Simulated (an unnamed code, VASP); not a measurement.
ZrSnTe4: VASP beside the unnamed code

The input INCAR:

```
SYSTEM = ZrSnTe4
PREC = Accurate ; ENCUT = 520
EDIFF = 1E-6 ; ISMEAR = 0
SIGMA = 0.1 ; LREAL = .False.
LASPH = .True. ; NELM = 100
ALGO = Normal ; ISIF = 2
LWAVE = .False. ; LCHARG = .True.
GGA = PE ; LELF = .True.
LVHAR = .True. ; NBANDS = 34
```

File KPOINTS:

```
regular mesh
0
Gamma
  4 4 4
  0 0 0
```

The input POSCAR:

```
ZrSnTe4
1.0
    5.2850860600      0.0000000000      0.0000000000
    0.0000000000      5.2850860600      0.0000000000
    0.0000000000      0.0000000000      6.2769008900
Zr Sn Te
1 1 4
Direct
    0.5000000000      0.5000000000      0.0000000000
    0.0000000000      0.0000000000      0.0000000000
    0.5000000000      0.0000000000      0.0000000000
    0.0000000000      0.5000000000      0.0000000000
    0.5000000000      0.5000000000      0.5000000000
    0.0000000000      0.0000000000      0.5000000000
```

Input for the unnamed code:

```yaml
crystal:
  lattice:
    - [5.28508606, 0.0, 0.0]
    - [0.0, 5.28508606, 0.0]
    - [0.0, 0.0, 6.27690089]
  atoms:
    - { symbol: Zr, position: [0.5, 0.5, 0.0] }
    - { symbol: Sn, position: [0.0, 0.0, 0.0] }
    - { symbol: Te, position: [0.5, 0.0, 0.0] }
    - { symbol: Te, position: [0.0, 0.5, 0.0] }
    - { symbol: Te, position: [0.5, 0.5, 0.5] }
    - { symbol: Te, position: [0.0, 0.0, 0.5] }
basis:
  ecutwfc: 420
kpoints:
  mp_grid: { grid: [4, 4, 4] }
hamiltonian:
  xc: pbe
scf:
  occupations: { method: gaussian, width: 0.1 }
  lower_state_search: "off"
output:
  forces: true
  stress: true
  eigenvalues: true
```

Alike in both runs: task single point; functional PBE; k mesh 4 × 4 × 4; occupations gaussian, width 0.1 eV; no spin polarisation.

|  | VASP | unnamed code |
| --- | --- | --- |
| version | VASP 6.6.1 | unnamed code |
| potentials or method | VASP PAW PBE potentials, release 64 (Zr_sv, Sn_d, Te) | scalar-relativistic, plane waves, PAW |
| plane-wave cutoff (eV) | 520 | 420 |
| valence electrons in the cell | 50 | 90 |

VASP gave:

```
gap on the k mesh at the Fermi level (eV)                     : none
pressure (GPa)                                                : 14.5
traceless stress, the component that is largest in VASP (GPa) : -17.03
```

**Question.** Estimate the unnamed code's values.

**Answer.** gap on the k mesh at the Fermi level (eV): none; pressure (GPa): 14.5; traceless stress, the component that is largest in VASP (GPa): -17.02.

A gap of «none» marks a metal or a gap that the smearing closes. VASP's potentials hold 50 valence electrons a cell and the unnamed code's 90, so a difference there can come from the potentials and not from the codes.

Neither program's run includes spin-orbit coupling.

Cost of the runs:

|  | VASP | unnamed code |
| --- | --- | --- |
| wall time | not given | 25 s |
| run on | 1 core | 1 thread |
| processor | Intel Xeon 8259CL | Intel Xeon at 2.5 GHz (Skylake/Cascade Lake) |
| launch command | `mpirun -np 1 vasp_std > vasp.out` | `dft run input.yaml --threads 1 --pin off --max-ram 2560MiB --backend cpu --events-out ev --progress --plain --runs-dir out` |

Each run was timed once on a host shared with other jobs, which can slow it. A run may also have computed things that aren't shown. The unnamed code was a development build.
